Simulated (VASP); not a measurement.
# ZrS2 in VASP: a series of runs

The runs below take ZrS2 through single point, with PBE+D3(BJ).

Everything below comes from runs of VASP 6.6.1. Logs are shortened: lines on timing, memory, paths and dates and some standing lists are left out, and cuts for length are marked.

## (1) The cell of the first run

The cell holds a slab with vacuum, 6 atoms: a = 3.649 Å, b = 3.649 Å, c = 23.335 Å, α = 90.00°, β = 90.00°, γ = 120.00°.

## (2) Single point, PBE+D3(BJ) (layers slid over each other)

Input file INCAR:

```
SYSTEM = ZrS2
PREC = Accurate
ENCUT = 400
EDIFF = 1E-6
ISMEAR = 0
SIGMA = 0.05
LREAL = .False.
LASPH = .True.
NELM = 120
ALGO = Normal
ISIF = 2
LWAVE = .False.
LCHARG = .False.
LDIPOL = .True.
IDIPOL = 3
DIPOL = 0.5 0.5 0.381
GGA = PE
IVDW = 12
NBANDS = 33
GGA_COMPAT = .False.
NELMDL = -8
```

Input file KPOINTS:

```
regular mesh
0
Gamma
  9 9 1
  0 0 0
```

Input file POSCAR:

```
ZrS2
1.0
    3.6492446576      0.0000000000      0.0000000000
   -1.8246223288      3.1603385781      0.0000000000
    0.0000000000      0.0000000000     23.3346141640
Zr S
2 4
Direct
    0.0000000000      0.0000000000      0.2553568488
    0.3333333333     -0.3333333333      0.5063705163
    0.3333333333      0.6666666667      0.3178671406
    0.6666666667      0.3333333333      0.1928465570
    0.6666666667      0.3333333333      0.5688808082
    1.0000000000      0.0000000000      0.4438602245
```

Potentials or basis: VASP PAW PBE potentials, release 64 (Zr_sv, S).

Run with:

```console
$ cat potpaw_PBE.64/Zr_sv/POTCAR potpaw_PBE.64/S/POTCAR > POTCAR
$ mpirun -np 1 vasp_std > vasp.out
```

OUTCAR:

```text
SYSTEM = ZrS2
   PREC = Accurate
   ENCUT = 400
   EDIFF = 1E-6
   ISMEAR = 0
   LREAL = .False.
   LASPH = .True.
   NELM = 120
   ISIF = 2
   GGA = PE
   IVDW = 12
   NELMDL = -8
 IVDW          = 12

 ion  position               nearest neighbor table
   1  0.000  0.000  0.255-   4 2.56   3 2.56   4 2.56   3 2.56   4 2.56   3 2.56
   2  0.333  0.667  0.506-   6 2.56   6 2.56   6 2.56   5 2.56   5 2.56   5 2.56
   3  0.333  0.667  0.318-   1 2.56   1 2.56   1 2.56
   4  0.667  0.333  0.193-   1 2.56   1 2.56   1 2.56
   5  0.667  0.333  0.569-   2 2.56   2 2.56   2 2.56
   6  0.000  0.000  0.444-   2 2.56   2 2.56   2 2.56

  LATTYP: Found a hexagonal cell.
 ALAT       =     3.6492446576
 C/A-ratio  =     6.3943682470

  Lattice vectors:

 A1 = (   3.6492446576,   0.0000000000,   0.0000000000)
 A2 = (  -1.8246223288,   3.1603385781,   0.0000000000)
 A3 = (   0.0000000000,   0.0000000000,  23.3346141640)

Analysis of symmetry for initial positions (statically):
=====================================================================
 Subroutine PRICEL returns:
 Original cell was already a primitive cell.

 Routine SETGRP: Setting up the symmetry group for a
 hexagonal supercell.

 Subroutine GETGRP returns: Found 12 space group operations
 (whereof  6 operations were pure point group operations)
 out of a pool of 24 trial point group operations.

The static configuration has the point symmetry C_3v.
 The point group associated with its full space group is D_3d.

Analysis of symmetry for dynamics (positions and initial velocities):
=====================================================================
 Subroutine PRICEL returns:
 Original cell was already a primitive cell.

 Routine SETGRP: Setting up the symmetry group for a
 hexagonal supercell.

 Subroutine GETGRP returns: Found 12 space group operations
 (whereof  6 operations were pure point group operations)
 out of a pool of 24 trial point group operations.

The dynamic configuration has the point symmetry C_3v.
 The point group associated with its full space group is D_3d.

 Subroutine INISYM returns: Found 12 space group operations
 (whereof  6 operations are pure point group operations),
 and found     1 'primitive' translations

----------------------------------------------------------------------------------------

                                     Primitive cell

  volume of cell :     269.1146

  direct lattice vectors                    reciprocal lattice vectors
     3.649244658  0.000000000  0.000000000     0.274029311  0.158210897  0.000000000
    -1.824622329  3.160338578  0.000000000     0.000000000  0.316421793  0.000000000
     0.000000000  0.000000000 23.334614164     0.000000000  0.000000000  0.042854790

  length of vectors
     3.649244658  3.649244658 23.334614164     0.316421793  0.316421793  0.042854790

  position of ions in fractional coordinates (direct lattice)
     0.000000000  0.000000000  0.255356849
     0.333333333  0.666666667  0.506370516
     0.333333333  0.666666667  0.317867141
     0.666666667  0.333333333  0.192846557
     0.666666667  0.333333333  0.568880808
     0.000000000  0.000000000  0.443860224

  ion indices of the primitive-cell ions
   primitive index   ion index
                 1           1
                 2           2
                 3           3
                 4           4
                 5           5
                 6           6

----------------------------------------------------------------------------------------

 KPOINTS: regular mesh

Automatic generation of k-mesh.
 Grid dimensions read from file:
 generate k-points for:    9    9    1

 Generating k-lattice:

  Cartesian coordinates                     Fractional coordinates (reciprocal lattice)
     0.030447701  0.017578989  0.000000000     0.111111111  0.000000000  0.000000000
     0.000000000  0.035157977  0.000000000     0.000000000  0.111111111  0.000000000
     0.000000000  0.000000000  0.042854790     0.000000000  0.000000000  1.000000000

  Length of vectors
     0.035157977  0.035157977  0.042854790

  Shift w.r.t. Gamma in fractional coordinates (k-lattice)
     0.000000000  0.000000000  0.000000000

 Subroutine IBZKPT returns following result:
 ===========================================

 Found     12 irreducible k-points:

 Following reciprocal coordinates:
            Coordinates               Weight
  0.000000  0.000000  0.000000      1.000000
  0.111111 -0.000000  0.000000      6.000000
  0.222222  0.000000  0.000000      6.000000
  0.333333 -0.000000  0.000000      6.000000
  0.444444  0.000000  0.000000      6.000000
  0.111111  0.111111  0.000000      6.000000
  0.222222  0.111111  0.000000     12.000000
  0.333333  0.111111  0.000000     12.000000
  0.444444  0.111111  0.000000      6.000000
  0.222222  0.222222  0.000000      6.000000
  0.333333  0.222222  0.000000     12.000000
  0.333333  0.333333  0.000000      2.000000
   k-points           NKPTS =     12   k-points in BZ     NKDIM =     12   number of bands    NBANDS=     33
   number of dos      NEDOS =    301   number of ions     NIONS =      6
   total plane-waves  NPLWV =  92160
   dimension x,y,z NGX =    24 NGY =   24 NGZ =  160
   dimension x,y,z NGXF=    48 NGYF=   48 NGZF=  320
   ions per type =               2   4
   NGX,Y,Z   is equivalent  to a cutoff of  10.93, 10.93, 11.40 a.u.
   NGXF,Y,Z  is equivalent  to a cutoff of  21.87, 21.87, 22.80 a.u.
 SYSTEM =  ZrS2
   PREC   = accura    normal or accurate (medium, high low for compatibility)
   ISTART =      0    job   : 0-new  1-cont  2-samecut
   ICHARG =      2    charge: 1-file 2-atom 10-const
   ISPIN  =      1    spin polarized calculation?
   LNONCOLLINEAR =      F non collinear calculations
   LSORBIT =      F    spin-orbit coupling
   LASPH  =      T    aspherical Exc in radial PAW
   ENCUT  =  400.0 eV  29.40 Ry    5.42 a.u.   5.95  5.95 38.05*2*pi/ulx,y,z
   NELM   =    120;   NELMIN=  2; NELMDL= -8     # of ELM steps
   EDIFF  = 0.1E-05   stopping-criterion for ELM
   LREAL  =      F    real-space projection
   EDIFFG = 0.1E-04   stopping-criterion for IOM
   NSW    =      0    number of steps for IOM
   IBRION =     -1    ionic relax: 0-MD 1-quasi-New 2-CG
   NFREE  =      0    steps in history (QN), initial steepest desc. (CG)
   ISIF   =      2    stress and relaxation
   ISYM   =      2    0-nonsym 1-usesym 2-fastsym
   POTIM  = 0.5000    time-step for ionic-motion
   TEBEG  =    0.0;   TEEND  =   0.0 temperature during run
   PSTRESS=    0.0 pullay stress
   NELECT =      48.0000    total number of electrons
   NUPDOWN=      -1.0000    fix difference up-down
   EMIN   =  10.00;   EMAX   =-10.00  energy-range for DOS
   EFERMI =   0.00;   METHOD = LEGACY
   ISMEAR =     0;   SIGMA  =   0.05  broadening in eV -4-tet -1-fermi 0-gaus
   EFERMI_NEDOS =   21; number of points for ismear=-14 and -15
   IALGO  =     38    algorithm
   IMIX   =      4    mixing-type and parameters
     AMIX     =   0.40;   BMIX     =  1.00
     AMIX_MAG =   1.60;   BMIX_MAG =  1.00
  volume/ion in A,a.u.               =      44.85       302.68
  Fermi-wavevector in a.u.,A,eV,Ry     =   0.921530  1.741439 11.554307  0.849218
  Thomas-Fermi vector in A             =   2.046957
   LORBIT       =      0    0 simple, 1 ext, 2 COOP (PROOUT), +10 PAW based schemes
   GGA     = PE    functional components
   LHFCALC =     F    Hartree Fock is set to
   AEXX    =    0.0000 exact exchange contribution
   IVDW    =    12    specifies the selected vdW correction
   LEPSILON=     F    determine dielectric tensor
   LRPA    =     F    only Hartree local field effects (RPA)
 non-spin polarized calculation
 Gauss-broadening in eV      SIGMA  =   0.05
  energy-cutoff  :      400.00
  volume of cell :      269.11
 maximum number of plane-waves:      4938
 NGX is ok and might be reduce to    24
   NGX = 11   NGY = 11   NGZ = 77

 dipolmoment           0.000000      0.000000      0.000065 electrons x Angstroem

 number of electron      48.0000011 magnetization

 dipolmoment           0.000000      0.000000     -0.000005 electrons x Angstroem

 Free energy of the ion-electron system (eV)
  ---------------------------------------------------
  ext. energy  EPLUGINS =         0.00000000
  ---------------------------------------------------
  free energy    TOTEN  =       -42.79625731 eV

  energy without entropy =      -42.79625731  energy(sigma->0) =      -42.79625731

 E-fermi :  -0.4677     XC(G=0):  -5.2398

 val. band max:       -0.8407907084   @ k =   0.0000   0.0000   0.0000
 cond. band min:       0.1083706304   @ k =   0.4444   0.0000   0.0000
 fundamental gap:      0.9491613388
 Fermi energy:        -0.4676703925

 k-point     1 :       0.0000    0.0000    0.0000
  band No.  band energies     occupation
      1     -49.7221      2.00000
      2     -49.7221      2.00000
      3     -27.7916      2.00000
      4     -27.7911      2.00000
      5     -27.6301      2.00000
      6     -27.6301      2.00000
[... 25 lines left out ...]
     32       4.3180      0.00000
     33       4.3781      0.00000

 k-point     2 :       0.1111   -0.0000    0.0000
  band No.  band energies     occupation
      1     -49.7197      2.00000
      2     -49.7197      2.00000
      3     -27.7845      2.00000
      4     -27.7841      2.00000
      5     -27.6630      2.00000
      6     -27.6629      2.00000
[... 25 lines left out ...]
     32       3.9326      0.00000
     33       4.2070      0.00000

 k-point     3 :       0.2222    0.0000    0.0000
  band No.  band energies     occupation
      1     -49.7137      2.00000
      2     -49.7137      2.00000
      3     -27.7674      2.00000
      4     -27.7671      2.00000
      5     -27.7441      2.00000
      6     -27.7441      2.00000
[... 25 lines left out ...]
     32       3.9053      0.00000
     33       4.1744      0.00000

 k-point     4 :       0.3333   -0.0000    0.0000
  band No.  band energies     occupation
      1     -49.7069      2.00000
      2     -49.7069      2.00000
      3     -27.8374      2.00000
      4     -27.8374      2.00000
      5     -27.7449      2.00000
      6     -27.7447      2.00000
[... 25 lines left out ...]
     32       4.3740      0.00000
     33       4.5936      0.00000

 k-point     5 :       0.4444    0.0000    0.0000
  band No.  band energies     occupation
      1     -49.7024      2.00000
      2     -49.7024      2.00000
      3     -27.8960      2.00000
      4     -27.8959      2.00000
      5     -27.7314      2.00000
      6     -27.7312      2.00000
[... 25 lines left out ...]
     32       4.8230      0.00000
     33       5.1578      0.00000

 k-point     6 :       0.1111    0.1111    0.0000
  band No.  band energies     occupation
      1     -49.7155      2.00000
      2     -49.7155      2.00000
      3     -27.7720      2.00000
      4     -27.7716      2.00000
      5     -27.7175      2.00000
      6     -27.7174      2.00000
[... 25 lines left out ...]
     32       3.8286      0.00000
     33       3.9210      0.00000

 k-point     7 :       0.2222    0.1111    0.0000
  band No.  band energies     occupation
      1     -49.7091      2.00000
      2     -49.7091      2.00000
      3     -27.7976      2.00000
      4     -27.7976      2.00000
      5     -27.7524      2.00000
      6     -27.7521      2.00000
[... 25 lines left out ...]
     32       3.9253      0.00000
     33       4.2719      0.00000

 k-point     8 :       0.3333    0.1111    0.0000
  band No.  band energies     occupation
      1     -49.7035      2.00000
      2     -49.7034      2.00000
      3     -27.8662      2.00000
      4     -27.8662      2.00000
      5     -27.7351      2.00000
      6     -27.7350      2.00000
[... 25 lines left out ...]
     32       4.3251      0.00000
     33       4.9901      0.00000

 k-point     9 :       0.4444    0.1111    0.0000
  band No.  band energies     occupation
      1     -49.7012      2.00000
      2     -49.7012      2.00000
      3     -27.8930      2.00000
      4     -27.8930      2.00000
      5     -27.7279      2.00000
      6     -27.7278      2.00000
[... 25 lines left out ...]
     32       4.5027      0.00000
     33       5.4469      0.00000

 k-point    10 :       0.2222    0.2222    0.0000
  band No.  band energies     occupation
      1     -49.7039      2.00000
      2     -49.7039      2.00000
      3     -27.8403      2.00000
      4     -27.8403      2.00000
      5     -27.7389      2.00000
      6     -27.7388      2.00000
[... 25 lines left out ...]
     32       3.9921      0.00000
     33       4.8861      0.00000

 k-point    11 :       0.3333    0.2222    0.0000
  band No.  band energies     occupation
      1     -49.7005      2.00000
      2     -49.7004      2.00000
      3     -27.8603      2.00000
      4     -27.8603      2.00000
      5     -27.7571      2.00000
      6     -27.7571      2.00000
[... 25 lines left out ...]
     32       4.2586      0.00000
     33       5.0124      0.00000

 k-point    12 :       0.3333    0.3333    0.0000
  band No.  band energies     occupation
      1     -49.6993      2.00000
      2     -49.6992      2.00000
      3     -27.8184      2.00000
      4     -27.8184      2.00000
      5     -27.8183      2.00000
      6     -27.8183      2.00000
[... 25 lines left out ...]
     32       4.4859      0.00000
     33       4.4859      0.00000

------------------------ aborting loop because EDIFF is reached ----------------------------------------

 vacuum level on the upper side and lower side of the slab       (xc-potential included)        -0.140        -0.143

 Edisp (eV)   -1.77658

 E8    (eV) :    -0.7784

  FORCE on cell =-STRESS in cart. coord.  units (eV):
  Direction    XX          YY          ZZ          XY          YZ          ZX
  --------------------------------------------------------------------------------------
  -------------------------------------------------------------------------------------
  Total      -0.31217    -0.31217    -0.18125     0.00000     0.00000    -0.00000
  in kB      -1.85853    -1.85853    -1.07906     0.00000     0.00000    -0.00000
  external pressure =       -1.60 kB  Pullay stress =        0.00 kB

 VOLUME and BASIS-vectors are now :
 -----------------------------------------------------------------------------
  energy-cutoff  :      400.00
  volume of cell :      269.11
      direct lattice vectors                 reciprocal lattice vectors
     3.649244658  0.000000000  0.000000000     0.274029311  0.158210897  0.000000000
    -1.824622329  3.160338578  0.000000000     0.000000000  0.316421793  0.000000000
     0.000000000  0.000000000 23.334614164     0.000000000  0.000000000  0.042854790

 POSITION                                       TOTAL-FORCE (eV/Angst)
 -----------------------------------------------------------------------------------
      0.00000      0.00000      5.95865         0.000000     -0.000000      0.029851
     -0.00000      2.10689     11.81596        -0.000000     -0.000000     -0.029851
     -0.00000      2.10689      7.41731        -0.000000      0.000000     -0.058060
      1.82462      1.05345      4.50000         0.000000     -0.000000      0.008223
      1.82462      1.05345     13.27461        -0.000000     -0.000000     -0.008223
      0.00000      0.00000     10.35731         0.000000      0.000000      0.058060
 -----------------------------------------------------------------------------------
    total drift:                                0.000000     -0.000000     -0.000170

  FREE ENERGIE OF THE ION-ELECTRON SYSTEM (eV)
  ---------------------------------------------------
  free  energy   TOTEN  =       -44.5728337114 eV

  energy  without entropy=      -44.5728337114  energy(sigma->0) =      -44.57283371

 vacuum level on the upper side and lower side of the slab         5.406         5.404
```

It took 1.7 min on 1 thread of Intel Xeon 8481C, shared host; peak memory 0.32 GiB.

What came out:

```
Free energy                : -44.5728 eV
Largest force              : 0.058 eV/Å
Band gap on the k mesh     : 0.95 eV (least direct gap 1.65 eV)
Dispersion energy per atom : -0.296 eV
```

Forces in eV/Å, atoms in the order of the input:
```
Zr   0.000  0.000  0.030
Zr   0.000  0.000 -0.030
S    0.000  0.000 -0.058
S    0.000  0.000  0.008
S    0.000  0.000 -0.008
S    0.000  0.000  0.058
```

Caveat: the cell differs from its parent crystal (layers slid over each other).

## (3) Single point, PBE+D3(BJ) (layers slid over each other)

Input file INCAR:

```
PREC = Accurate
ENCUT = 400
EDIFF = 1E-6
ISMEAR = 0
SIGMA = 0.05
LREAL = False
LASPH = True
NELM = 120
ALGO = Normal
ISIF = 2
LWAVE = False
LCHARG = False
LDIPOL = True
IDIPOL = 3
DIPOL = 0.5 0.5 0.381
GGA = PE
IVDW = 12
NBANDS = 33
GGA_COMPAT = False
NELMDL = -8
```

Input file KPOINTS:

```
regular mesh
0
Gamma
  9 9 1
```

Input file POSCAR:

```
ZrS2
1.0
    3.6492446576      0.0000000000      0.0000000000
   -1.8246223288      3.1603385781      0.0000000000
    0.0000000000      0.0000000000     23.3346141640
Zr S
2 4
Direct
    0.0000000000      0.0000000000      0.2553568488
    0.0000000000      0.0000000000      0.5063705163
    0.3333333333      0.6666666667      0.3178671406
    0.6666666667      0.3333333333      0.1928465570
    0.3333333333      0.6666666667      0.5688808082
    0.6666666667      0.3333333333      0.4438602245
```

Potentials or basis: VASP PAW PBE potentials, release 64 (Zr_sv, S).

Run with:

```console
$ cat potpaw_PBE.64/Zr_sv/POTCAR potpaw_PBE.64/S/POTCAR > POTCAR
$ mpirun -np 1 vasp_std > vasp.out
```

Wall time 2 min (1 thread of Intel Xeon (Emerald Rapids), shared host); peak memory 0.32 GiB.

It converged, with:

| Item | Value |
| --- | --- |
| Free energy | -44.6016 eV |
| Largest force | 0.038 eV/Å |
| Band gap on the k mesh | 1.06 eV (least direct gap 1.66 eV) |
| Dispersion energy per atom | -0.296 eV |

Forces in eV/Å, atoms in the order of the input:
```
Zr   0.000  0.000  0.038
Zr   0.000  0.000 -0.038
S    0.000  0.000  0.013
S    0.000  0.000  0.003
S    0.000  0.000 -0.003
S    0.000  0.000 -0.013
```

Levels at points of the mesh, in eV from the valence-band top:
| k point | band 21 | band 22 | band 23 | band 24 | band 25 | band 26 | band 27 | band 28 |
| --- | --- | --- | --- | --- | --- | --- | --- | --- |
| (0.00, 0.00, 0.00) | -0.08 | -0.08 | 0.00 | 0.00 | 1.66 | 1.66 | 1.67 | 1.67 |

Caveat: the cell differs from its parent crystal (layers slid over each other).
